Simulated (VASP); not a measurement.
A run of VASP 6.6.1:

INCAR

```
PREC     = Accurate       # precision mode
ENCUT    = 400            # plane-wave cutoff, eV
EDIFF    = 1E-6           # SCF threshold, eV
ISMEAR   = 0              # smearing method
SIGMA    = 0.04           # smearing width, eV
LREAL    = False          # projectors in reciprocal space
LASPH    = True           # aspherical terms in the spheres
NELM     = 120            # most SCF steps
ALGO     = Normal         # electronic algorithm
ISIF     = 2              # what is computed and relaxed
LWAVE    = False          # write WAVECAR
LCHARG   = False          # write CHGCAR
LDIPOL   = True         
IDIPOL   = 3            
DIPOL    = 0.5 0.5 0.622
GGA      = PS             # functional
IVDW     = 12             # dispersion correction
NBANDS   = 20             # bands
GGA_COMPAT= False        
NELMDL   = -8
```

The input KPOINTS:

```
regular mesh
0
Gamma
  12 12 1
```

POSCAR

```
MoS2
1.0
    3.1168847373      0.0000000000      0.0000000000
   -1.5584423687      2.6993013631      0.0000000000
    0.0000000000      0.0000000000     25.0276861766
S Mo
2 1
Direct
    0.6666666667      0.3333333333      0.5568751503
    0.6666666667      0.3333333333      0.6852142048
    0.3333333333      0.6666666667      0.6230723610
```

Potentials or basis: VASP PAW PBE potentials, release 64 (S, Mo_sv).

The run is started by

```sh
$ cat potpaw_PBE.64/S/POTCAR potpaw_PBE.64/Mo_sv/POTCAR > POTCAR
$ mpirun -np 1 vasp_std > vasp.out
```

Hardware: 1 thread of AMD EPYC 7R13, on a shared host.

Question: How long does it take, and how much memory?

Answer: Run time: 3 min on 1 thread of AMD EPYC 7R13, on a shared host, peak memory 0.24 GiB. Counts: scf iterations 27, k points 19.
